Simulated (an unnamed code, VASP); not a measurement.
One calculation of HfO2, two programs

```
Hf O
1.0
     5.22780    0.00000    0.00000
     0.00000    5.01726    0.00000
     0.00000    0.00000    5.04143
Hf O
4 8
Direct
  0.96707 0.73242 0.75263
  0.03293 0.26758 0.25263
  0.46707 0.26758 0.75263
  0.53293 0.73242 0.25263
  0.63199 0.92826 0.89023
  0.36801 0.07174 0.39023
  0.13199 0.07174 0.89023
  0.86801 0.92826 0.39023
  0.76597 0.45967 0.00114
  0.23403 0.54033 0.50114
  0.26597 0.54033 0.00114
  0.73403 0.45967 0.50114
```

Alike in both runs: functional PBEsol; k mesh 4 × 4 × 4; no spin polarisation.

The unnamed code relaxed the structure, and its values are those at the end. VASP's run is a single point on that final structure, the one shown.

```csv
,VASP,unnamed code
version,VASP 6.6.1,unnamed code
potentials or method,"VASP PAW PBE potentials, release 64 (Hf_pv, O)","scalar-relativistic, plane waves, PAW"
plane-wave cutoff (eV),600,600
occupations,"gaussian, width 0.01 eV",fixed
valence electrons in the cell,88,152
```

```csv
,VASP,unnamed code,unnamed code less VASP
gap on the k mesh at the Fermi level (eV),4.34,4.38,+0.039
least direct gap on the mesh (eV),4.54,4.57,+0.031
pressure (GPa),-3.3,0.0,+3.34
rms of the force components (eV/Å),0.027,0.000,-0.0263
```

VASP's potentials were made for PBE, not for PBEsol. VASP's potentials hold 88 valence electrons a cell and the unnamed code's 152, so a difference there can come from the potentials and not from the codes.

Neither program's run includes spin-orbit coupling.

How long it took:

|  | unnamed code | VASP |
| --- | --- | --- |
| wall time | 37 s | not given |
| run on | 6 threads | 1 core |
| processor | Intel Xeon 6975P-C (Granite Rapids) | virtual AMD Turin |
| launch command | `dft run input.yaml --threads 6 --pin off --max-ram 16384MiB --backend cpu --events-out ev --progress --plain --runs-dir out` | `mpirun -np 1 vasp_std > vasp.out` |

Each time is that of a single run on a host shared with other jobs, which can slow it. The unnamed code's time covers its whole relaxation, of 7 steps. The unnamed code was a development build.
